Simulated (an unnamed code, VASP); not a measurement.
**One calculation of TaInS3, two programs**

```
CELL_PARAMETERS angstrom
4.84216 0.00000 0.00000
0.00000 4.84216 0.00000
0.00000 0.00000 4.84216
ATOMIC_POSITIONS crystal
In 0.00000 0.00000 0.00000
Ta 0.50000 0.50000 0.50000
S 0.50000 0.50000 0.00000
S 0.50000 0.00000 0.50000
S 0.00000 0.50000 0.50000
```

Alike in both runs: task single point; functional PBE; k mesh 4 × 4 × 4; occupations gaussian, width 0.05 eV; no spin polarisation.

|  | VASP | unnamed code |
| --- | --- | --- |
| version | VASP 6.6.1 | unnamed code |
| potentials or method | VASP PAW PBE potentials, release 64 (In_d, Ta_pv, S) | scalar-relativistic, plane waves, PAW |
| plane-wave cutoff (eV) | 500 | 420 |
| valence electrons in the cell | 42 | 44 |

```tsv
	VASP	unnamed code	unnamed code less VASP
gap on the k mesh at the Fermi level (eV)	none	none	-
pressure (GPa)	0.1	0.1	+0.02
```

A gap of «none» marks a metal or a gap that the smearing closes. VASP's potentials hold 42 valence electrons a cell and the unnamed code's 44, so a difference there can come from the potentials and not from the codes.

Spin-orbit coupling is off throughout.

Cost of the runs:

- unnamed code: 2.5 s of wall time on 1 thread (processor not recorded), started by `dft run input.yaml --threads 1 --pin off --max-ram 1228MiB --backend cpu --events-out ev --progress --plain --runs-dir out`.

Each run was timed once on a shared host, so it is rough. A time includes anything else that the run computed. The unnamed code was a development build.
